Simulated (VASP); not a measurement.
The system is ZnSnN.

```
Zn Sn N
1.0
     3.38541    0.00000    0.00000
     0.17902    3.42842    0.00000
     0.02769    0.38806    4.45080
Zn Sn N
1 1 1
Cartesian
  1.8016 1.8702 2.5987
  0.0079 0.0774 0.2179
  1.6932 0.1546 1.6341
```

- Program: VASP 6.6.1
- Task: relaxation of cell and atoms
- Functional: PBE
- Potentials or basis: VASP PAW PBE potentials, release 64 (Zn, Sn_d, N)
- Cutoff: 600 eV
- k mesh: 6 × 6 × 4
- Occupations: gaussian, width 0.1 eV
- Spin: no spin polarisation

At the start: pressure 1.0 GPa; volume 17.22 Å³/atom.

Q: Where does the relaxation end?

A: Over 5 steps the energy falls by 2.2 meV/atom and the volume is 17.45 Å³/atom (+1.3 %); space group P1 (No. 1, to 0.1 Å) before and after.

Step by step:
| step | energy change (eV) | largest force (eV/Å) | pressure (GPa) | volume (Å³) |
| --- | --- | --- | --- | --- |
| 1 | 0.0000 | 0.0670 | 0.98 | 51.66 |
| 2 | -0.0027 | 0.0943 | -0.50 | 52.45 |
| 3 | -0.0029 | 0.0725 | -0.19 | 52.30 |
| 4 | -0.0042 | 0.0516 | -0.13 | 52.31 |
| 5 | -0.0065 | 0.0347 | 0.07 | 52.34 |

Final structure:
```
Zn Sn N
1.0
     3.36176    0.02078   -0.00594
     0.19884    3.43288   -0.01869
     0.02205    0.36474    4.53468
Zn Sn N
1 1 1
Direct
  0.50236 0.48172 0.58131
  0.99855 0.01678 0.05097
  0.49908 0.00150 0.36772
```

Run time: the PBE cell relaxation behind this (3 atoms in its input) needed 94 s (wall time) on one MPI rank of Intel Xeon 6975P-C (Granite Rapids). Launch command: `mpirun -np 1 vasp_std > vasp.out`. The host was shared, so the time is rough.
